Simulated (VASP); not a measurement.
V:

```xyz
1
Lattice="-1.5120 1.5120 1.5120 1.5120 -1.5120 1.5120 1.5120 1.5120 -1.5120" Properties=species:S:1:pos:R:3 pbc="T T T"
V     0.0000    0.0000    0.0000
```

- Program: VASP 6.6.1
- Task: relaxation of cell and atoms
- Functional: r2SCAN
- Potentials or basis: VASP PAW PBE potentials, release 64 (V_sv)
- Cutoff: 550 eV
- k mesh: 18 × 18 × 18
- Occupations: fermi-dirac, width 0.05 eV
- Spin: no spin polarisation

At the start: pressure -6.9 GPa; volume 13.83 Å³/atom.

Task: How do energy, volume and symmetry change on relaxing?

Result: Over 3 steps the energy falls by 11.6 meV/atom and the volume is 13.31 Å³/atom (-3.7 %); space group Im-3m (No. 229, to 0.1 Å) before and after.

The path:
```tsv
step	energy change (eV)	largest force (eV/Å)	pressure (GPa)	volume (Å³)
1	0.0000	0.0000	-6.90	13.83
2	0.0081	0.0000	10.33	12.67
3	-0.0116	0.0000	-0.10	13.31
```

Final structure:
```
CELL_PARAMETERS angstrom
-1.49291 1.49291 1.49291
1.49291 -1.49291 1.49291
1.49291 1.49291 -1.49291
ATOMIC_POSITIONS crystal
V 0.00000 0.00000 0.00000
```

Caveat: the PAW data sets were made with another functional, which shifts forces and pressure a little.

Run time: the r2SCAN cell relaxation behind this took 6.3 min of wall time on one MPI rank of Intel Xeon 8481C. The command was `mpirun -np 1 vasp_std > vasp.out`. The host was shared, so the time is rough.
